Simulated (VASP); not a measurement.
# Ti3Al3Cu2 (P4/mmm) in VASP: single point with PBE

Aim: the single point of Ti3Al3Cu2 with PBE.

All numbers are computed with VASP 6.6.1; they aren't measurements. Logs are shortened: lines on timing, memory, paths and dates and some standing lists are left out, and cuts for length are marked.

## (1) The cell of the first run

The structure is tetragonal, space group P4/mmm (No. 123). Conventional cell: a = 2.917 Å, b = 2.917 Å, c = 14.988 Å, α = 90.00°, β = 90.00°, γ = 90.00°. Ti (site symmetry 4/mmm) has 8 Cu at 2.76 Å and 4 Ti at 2.92 Å and 2 Al at 3.43 Å within 3.6 Å. Ti (site symmetry 4mm) has 8 Al at 2.89 to 2.90 Å and 4 Ti at 2.92 Å and 1 Cu at 3.63 Å within 3.8 Å. Within 3.5 Å of Al (site symmetry 4mm) lie 4 Cu at 2.61 Å and 5 Ti at 2.89 to 3.43 Å and 4 Al at 2.92 Å. Al (site symmetry 4/mmm) has 8 Ti at 2.90 Å and 4 Al at 2.92 Å within 3.8 Å. Cu (site symmetry 4mm) has 4 Al at 2.61 Å and 4 Ti at 2.76 Å and 4 Cu at 2.92 Å within 3.4 Å.

## (2) Single point, PBE, collinear spin (15.94 Å³/atom)

Contents of INCAR:

```
SYSTEM = Ti3Al3Cu2
PREC = Accurate
ENCUT = 520
EDIFF = 1E-6
ISMEAR = 0
SIGMA = 0.1
LREAL = .False.
LASPH = .True.
NELM = 150
ALGO = Fast
ISIF = 2
LWAVE = .False.
LCHARG = .False.
ISPIN = 2
MAGMOM = 0.62 0 0 0 0 0 0 0
LORBIT = 11
LMAXMIX = 4
GGA = PE
NBANDS = 48
```

Contents of KPOINTS:

```
regular mesh
0
Gamma
  12 12 2
  0 0 0
```

Contents of POSCAR:

```
Ti3Al3Cu2
1.0
    2.9172089529      0.0000000000      0.0000000000
    0.0000000000      2.9172089529      0.0000000000
    0.0000000000      0.0000000000     14.9880148877
Ti Al Cu
3 3 2
Direct
    0.0000000000      0.0000000000      0.5000000000
    0.5000000000      0.5000000000      0.8643335862
    0.5000000000      0.5000000000      0.1356664138
    0.0000000000      0.0000000000      0.2709739045
    0.0000000000      0.0000000000      0.7290260955
    0.0000000000      0.0000000000      0.0000000000
    0.5000000000      0.5000000000      0.6219492219
    0.5000000000      0.5000000000      0.3780507781
```

Potentials or basis: VASP PAW PBE potentials, release 64 (Ti_sv, Al, Cu).

The run is started by

```
cat potpaw_PBE.64/Ti_sv/POTCAR potpaw_PBE.64/Al/POTCAR potpaw_PBE.64/Cu/POTCAR > POTCAR
mpirun -np 1 vasp_std > vasp.out
```

OUTCAR:

```text
SYSTEM = Ti3Al3Cu2
   PREC = Accurate
   ENCUT = 520
   EDIFF = 1E-6
   ISMEAR = 0
   LREAL = .False.
   LASPH = .True.
   NELM = 150
   ISIF = 2
   ISPIN = 2
   LORBIT = 11
   GGA = PE

 ion  position               nearest neighbor table
   1  0.000  0.000  0.500-   7 2.76   8 2.76   7 2.76   8 2.76   7 2.76   8 2.76   7 2.76   8 2.76

   2  0.500  0.500  0.864-   5 2.89   5 2.89   5 2.89   5 2.89   6 2.90   6 2.90   6 2.90   6 2.90

   3  0.500  0.500  0.136-   4 2.89   4 2.89   4 2.89   4 2.89   6 2.90   6 2.90   6 2.90   6 2.90

   4  0.000  0.000  0.271-   8 2.61   8 2.61   8 2.61   8 2.61   3 2.89   3 2.89   3 2.89   3 2.89

   5  0.000  0.000  0.729-   7 2.61   7 2.61   7 2.61   7 2.61   2 2.89   2 2.89   2 2.89   2 2.89

   6  0.000  0.000  0.000-   2 2.90   3 2.90   2 2.90   3 2.90   2 2.90   3 2.90   2 2.90   3 2.90

   7  0.500  0.500  0.622-   5 2.61   5 2.61   5 2.61   5 2.61   1 2.76   1 2.76   1 2.76   1 2.76

   8  0.500  0.500  0.378-   4 2.61   4 2.61   4 2.61   4 2.61   1 2.76   1 2.76   1 2.76   1 2.76

  LATTYP: Found a simple tetragonal cell.
 ALAT       =     2.9172089529
 C/A-ratio  =     5.1377927086

  Lattice vectors:

 A1 = (   2.9172089529,   0.0000000000,   0.0000000000)
 A2 = (   0.0000000000,   2.9172089529,   0.0000000000)
 A3 = (   0.0000000000,   0.0000000000,  14.9880148877)

Analysis of symmetry for initial positions (statically):
=====================================================================
 Subroutine PRICEL returns:
 Original cell was already a primitive cell.

 Routine SETGRP: Setting up the symmetry group for a
 simple tetragonal supercell.

 Subroutine GETGRP returns: Found 16 space group operations
 (whereof 16 operations were pure point group operations)
 out of a pool of 16 trial point group operations.

The static configuration has the point symmetry D_4h.

Analysis of symmetry for dynamics (positions and initial velocities):
=====================================================================
 Subroutine PRICEL returns:
 Original cell was already a primitive cell.

 Routine SETGRP: Setting up the symmetry group for a
 simple tetragonal supercell.

 Subroutine GETGRP returns: Found 16 space group operations
 (whereof 16 operations were pure point group operations)
 out of a pool of 16 trial point group operations.

The dynamic configuration has the point symmetry D_4h.

Analysis of structural, dynamic, and magnetic symmetry:
=====================================================================
 Subroutine PRICEL returns:
 Original cell was already a primitive cell.

 Routine SETGRP: Setting up the symmetry group for a
 simple tetragonal supercell.

 Subroutine GETGRP returns: Found 16 space group operations
 (whereof 16 operations were pure point group operations)
 out of a pool of 16 trial point group operations.

The overall configuration has the point symmetry D_4h.

 Subroutine INISYM returns: Found 16 space group operations
 (whereof 16 operations are pure point group operations),
 and found     1 'primitive' translations

----------------------------------------------------------------------------------------

                                     Primitive cell

  volume of cell :     127.5496

  direct lattice vectors                    reciprocal lattice vectors
     2.917208953  0.000000000  0.000000000     0.342793408  0.000000000  0.000000000
     0.000000000  2.917208953  0.000000000     0.000000000  0.342793408  0.000000000
     0.000000000  0.000000000 14.988014888     0.000000000  0.000000000  0.066719976

  length of vectors
     2.917208953  2.917208953 14.988014888     0.342793408  0.342793408  0.066719976

  position of ions in fractional coordinates (direct lattice)
     0.000000000  0.000000000  0.500000000
     0.500000000  0.500000000  0.864333586
     0.500000000  0.500000000  0.135666414
     0.000000000  0.000000000  0.270973905
     0.000000000  0.000000000  0.729026095
     0.000000000  0.000000000  0.000000000
     0.500000000  0.500000000  0.621949222
     0.500000000  0.500000000  0.378050778

  ion indices of the primitive-cell ions
   primitive index   ion index
                 1           1
                 2           2
                 3           3
                 4           4
                 5           5
                 6           6
                 7           7
                 8           8

----------------------------------------------------------------------------------------

 KPOINTS: regular mesh

Automatic generation of k-mesh.
 Grid dimensions read from file:
 generate k-points for:   12   12    2

 Generating k-lattice:

  Cartesian coordinates                     Fractional coordinates (reciprocal lattice)
     0.028566117  0.000000000  0.000000000     0.083333333  0.000000000  0.000000000
     0.000000000  0.028566117  0.000000000     0.000000000  0.083333333  0.000000000
     0.000000000  0.000000000  0.033359988     0.000000000  0.000000000  0.500000000

  Length of vectors
     0.028566117  0.028566117  0.033359988

  Shift w.r.t. Gamma in fractional coordinates (k-lattice)
     0.000000000  0.000000000  0.000000000

 Subroutine IBZKPT returns following result:
 ===========================================

 Found     56 irreducible k-points:

 Following reciprocal coordinates:
            Coordinates               Weight
  0.000000  0.000000  0.000000      1.000000
  0.083333  0.000000  0.000000      4.000000
  0.166667  0.000000  0.000000      4.000000
  0.250000  0.000000  0.000000      4.000000
  0.333333  0.000000  0.000000      4.000000
  0.416667  0.000000  0.000000      4.000000
[... 16 lines left out ...]
  0.333333  0.333333  0.000000      4.000000
  0.416667  0.333333  0.000000      8.000000
 [... further k-points ...]
   k-points           NKPTS =     56   k-points in BZ     NKDIM =     56   number of bands    NBANDS=     48
   number of dos      NEDOS =    301   number of ions     NIONS =      8
   total plane-waves  NPLWV =  64512
   dimension x,y,z NGX =    24 NGY =   24 NGZ =  112
   dimension x,y,z NGXF=    48 NGYF=   48 NGZF=  224
   ions per type =               3   3   2
   NGX,Y,Z   is equivalent  to a cutoff of  13.68, 13.68, 12.42 a.u.
   NGXF,Y,Z  is equivalent  to a cutoff of  27.35, 27.35, 24.85 a.u.
 SYSTEM =  Ti3Al3Cu2
   PREC   = accura    normal or accurate (medium, high low for compatibility)
   ISTART =      0    job   : 0-new  1-cont  2-samecut
   ICHARG =      2    charge: 1-file 2-atom 10-const
   ISPIN  =      2    spin polarized calculation?
   LNONCOLLINEAR =      F non collinear calculations
   LSORBIT =      F    spin-orbit coupling
   LASPH  =      T    aspherical Exc in radial PAW
   ENCUT  =  520.0 eV  38.22 Ry    6.18 a.u.   5.42  5.42 27.87*2*pi/ulx,y,z
   NELM   =    150;   NELMIN=  2; NELMDL= -5     # of ELM steps
   EDIFF  = 0.1E-05   stopping-criterion for ELM
   LREAL  =      F    real-space projection
   EDIFFG = 0.1E-04   stopping-criterion for IOM
   NSW    =      0    number of steps for IOM
   IBRION =     -1    ionic relax: 0-MD 1-quasi-New 2-CG
   NFREE  =      0    steps in history (QN), initial steepest desc. (CG)
   ISIF   =      2    stress and relaxation
   ISYM   =      2    0-nonsym 1-usesym 2-fastsym
   POTIM  = 0.5000    time-step for ionic-motion
   TEBEG  =    0.0;   TEEND  =   0.0 temperature during run
   PSTRESS=    0.0 pullay stress
   NELECT =      67.0000    total number of electrons
   NUPDOWN=      -1.0000    fix difference up-down
   EMIN   =  10.00;   EMAX   =-10.00  energy-range for DOS
   EFERMI =   0.00;   METHOD = LEGACY
   ISMEAR =     0;   SIGMA  =   0.10  broadening in eV -4-tet -1-fermi 0-gaus
   EFERMI_NEDOS =   21; number of points for ismear=-14 and -15
   IALGO  =     68    algorithm
   IMIX   =      4    mixing-type and parameters
     AMIX     =   0.40;   BMIX     =  1.00
     AMIX_MAG =   1.60;   BMIX_MAG =  1.00
  volume/ion in A,a.u.               =      15.94       107.59
  Fermi-wavevector in a.u.,A,eV,Ry     =   1.320910  2.496159 23.739504  1.744804
  Thomas-Fermi vector in A             =   2.450702
   LORBIT       =     11    0 simple, 1 ext, 2 COOP (PROOUT), +10 PAW based schemes
   GGA     = PE    functional components
   LHFCALC =     F    Hartree Fock is set to
   AEXX    =    0.0000 exact exchange contribution
   IVDW    =     0    specifies the selected vdW correction
   LEPSILON=     F    determine dielectric tensor
   LRPA    =     F    only Hartree local field effects (RPA)
 spin polarized calculation
 RMM-DIIS sequential band-by-band and
 Gauss-broadening in eV      SIGMA  =   0.10
  energy-cutoff  :      520.00
  volume of cell :      127.55
 maximum number of plane-waves:      3480
 NGX is ok and might be reduce to    24

 number of electron      67.0000004 magnetization       0.7718173

 Free energy of the ion-electron system (eV)
  ---------------------------------------------------
  ext. energy  EPLUGINS =         0.00000000
  ---------------------------------------------------
  free energy    TOTEN  =       -44.58529596 eV

  energy without entropy =      -44.56119700  energy(sigma->0) =      -44.57324648

 E-fermi :   7.7564     XC(G=0): -11.1293

 val. band max:        7.7505489777   @ k =   0.5000   0.1667   0.5000
 cond. band min:       7.7572509272   @ k =   0.2500   0.2500   0.0000
 fundamental gap:      0.0067019495
 Fermi energy:         7.7563992713

 spin component 1

 k-point     1 :       0.0000    0.0000    0.0000
  band No.  band energies     occupation
      1     -49.5417      1.00000
      2     -49.0229      1.00000
      3     -49.0227      1.00000
      4     -25.7660      1.00000
      5     -25.6107      1.00000
      6     -25.6107      1.00000
[... 37 lines left out ...]
     44      10.6940      0.00000
     45      10.7021      0.00000
[... 1063 lines left out ...]
      5     -25.8337      1.00000
      6     -25.7001      1.00000
[... 37 lines left out ...]
     44      10.3303      0.00000
     45      10.7773      0.00000

 [... further k-points ...]

 spin component 2

 k-point     1 :       0.0000    0.0000    0.0000
  band No.  band energies     occupation
      1     -49.0261      1.00000
      2     -49.0259      1.00000
      3     -48.9845      1.00000
      4     -25.4249      1.00000
      5     -25.4172      1.00000
      6     -25.3674      1.00000
[... 37 lines left out ...]
     44      10.6889      0.00000
     45      10.6970      0.00000
[... 1063 lines left out ...]
      5     -25.3495      1.00000
      6     -25.3279      1.00000
[... 37 lines left out ...]
     44      10.5572      0.00000
     45      11.0193      0.00000

 [... further k-points ...]

 [bands above 45 left out]

------------------------ aborting loop because EDIFF is reached ----------------------------------------

  FORCE on cell =-STRESS in cart. coord.  units (eV):
  Direction    XX          YY          ZZ          XY          YZ          ZX
  --------------------------------------------------------------------------------------
  -------------------------------------------------------------------------------------
  Total       -4.8267880     -4.8267880     -4.8393902      0.0000000      0.0000000     -0.0000000
  in kB      -60.6302862    -60.6302862    -60.7885848      0.0000000      0.0000000     -0.0000000
  external PRESSURE =     -60.6830524 kB  Pullay stress =       0.0000000 kB

 VOLUME and BASIS-vectors are now :
 -----------------------------------------------------------------------------
  energy-cutoff  :      520.00
  volume of cell :      127.55
      direct lattice vectors                 reciprocal lattice vectors
     2.917208953  0.000000000  0.000000000     0.342793408  0.000000000  0.000000000
     0.000000000  2.917208953  0.000000000     0.000000000  0.342793408  0.000000000
     0.000000000  0.000000000 14.988014888     0.000000000  0.000000000  0.066719976

 POSITION                                       TOTAL-FORCE (eV/Angst)
 -----------------------------------------------------------------------------------
      0.00000      0.00000      7.49401         0.000000     -0.000000      0.000000
      1.45860      1.45860     12.95464         0.000000      0.000000      0.005066
      1.45860      1.45860      2.03337         0.000000     -0.000000     -0.005066
      0.00000      0.00000      4.06136         0.000000     -0.000000     -0.026218
      0.00000      0.00000     10.92665         0.000000     -0.000000      0.026218
      0.00000      0.00000      0.00000         0.000000     -0.000000      0.000000
      1.45860      1.45860      9.32178         0.000000      0.000000     -0.010468
      1.45860      1.45860      5.66623        -0.000000      0.000000      0.010468
 -----------------------------------------------------------------------------------
    total drift:                                0.000000     -0.000000      0.000000

  FREE ENERGIE OF THE ION-ELECTRON SYSTEM (eV)
  ---------------------------------------------------
  free  energy   TOTEN  =       -44.5852959633 eV

  energy  without entropy=      -44.5611970015  energy(sigma->0) =      -44.57324648

 total charge

# of ion       s       p       d       tot
------------------------------------------
    1        2.195   6.113   1.840  10.148
    2        2.190   6.098   1.921  10.209
    3        2.190   6.098   1.921  10.209
    4        0.399   0.379   0.000   0.778
    5        0.399   0.379   0.000   0.778
    6        0.408   0.390   0.000   0.799
    7        0.485   0.394   9.117   9.996
    8        0.485   0.394   9.117   9.996
--------------------------------------------------
tot          8.753  20.246  23.915  52.913

 magnetization (x)

# of ion       s       p       d       tot
------------------------------------------
    1        0.010   0.017   0.570   0.598
    2       -0.000  -0.000  -0.003  -0.003
    3       -0.000  -0.000  -0.003  -0.003
    4       -0.001  -0.001   0.000  -0.002
    5       -0.001  -0.001   0.000  -0.002
    6       -0.000  -0.001   0.000  -0.001
    7       -0.004   0.002   0.020   0.018
    8       -0.004   0.002   0.020   0.018
--------------------------------------------------
tot          0.000   0.018   0.605   0.623
```

It took 38 min on 1 thread of Oxide Virtual Turin-like, shared host; peak memory 0.6 GiB.

What came out:

| Property | Result |
| --- | --- |
| Free energy | -44.5853 eV |
| Pressure | -6.1 GPa |
| Largest force | 0.026 eV/Å |
| Net moment | 0.77 μB per cell |
| Site moments | Ti +0.60, -0.00 (each value once); Al -0.00; Cu +0.02 μB |
| Valence electrons inside the program's atomic spheres | Ti 10.15, 10.21 (each value once); Al 0.78, 0.80 (each value once); Cu 10.00 |

Forces in eV/Å, atoms in the order of the input:
```
Ti   0.000  0.000  0.000
Ti   0.000  0.000  0.005
Ti   0.000  0.000 -0.005
Al   0.000  0.000 -0.026
Al   0.000  0.000  0.026
Al   0.000  0.000  0.000
Cu   0.000  0.000 -0.010
Cu   0.000  0.000  0.010
```

Caveat: the cell stands under tension; a moment this small can come from the mesh or the smearing.
